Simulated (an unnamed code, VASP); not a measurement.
PtS2: VASP beside the unnamed code

```xyz
3
Lattice="3.5833 0.0000 0.0000 -1.7916 3.1032 0.0000 0.0000 0.0000 4.6628" Properties=species:S:1:pos:R:3 pbc="T T T"
Pt    0.0128    0.0000    0.0000
S    -0.1078    2.0688    1.2065
S     1.8214    1.0344    3.4564
```

Change from the starting cell: mode 4 frozen in at -0.069 Å and mode 6 at -0.039 Å (largest displacements).

Alike in both runs: task single point; functional PBE; dispersion D3(BJ); k mesh 12 × 12 × 8; occupations gaussian, width 0.03 eV; no spin polarisation.

|  | VASP | unnamed code |
| --- | --- | --- |
| version | VASP 6.6.1 | unnamed code |
| potentials or method | VASP PAW PBE potentials, release 64 (Pt, S) | scalar-relativistic, plane waves, PAW |
| plane-wave cutoff (eV) | 500 | 420 |
| valence electrons in the cell | 22 | 30 |

The unnamed code gave:

- gap on the k mesh at the Fermi level (eV): none
- pressure (GPa): 0.7
- traceless stress, the component that is largest in VASP (GPa): 4.25
- rms of the force components (eV/Å): 0.487

Task: What did VASP give for the same quantities?

Result: gap on the k mesh at the Fermi level (eV): none; pressure (GPa): 0.2; traceless stress, the component that is largest in VASP (GPa): 4.21; rms of the force components (eV/Å): 0.483.

Atom by atom the forces differ by 0.020 eV/Å (rms over components). A gap of «none» marks a metal or a gap that the smearing closes. VASP's potentials hold 22 valence electrons a cell and the unnamed code's 30, so a difference there can come from the potentials and not from the codes.

Spin-orbit coupling is off throughout.

Time and hardware:

- unnamed code: 16 s of wall time on 1 thread of an AMD EPYC 9R45 (Zen 5), started by `dft run input.yaml --threads 1 --pin off --max-ram 2048MiB --backend cpu --events-out ev --progress --plain --runs-dir out`.

Each time is that of a single run on a shared host, so it is rough. A time includes anything else that the run computed. The unnamed code was a development build.
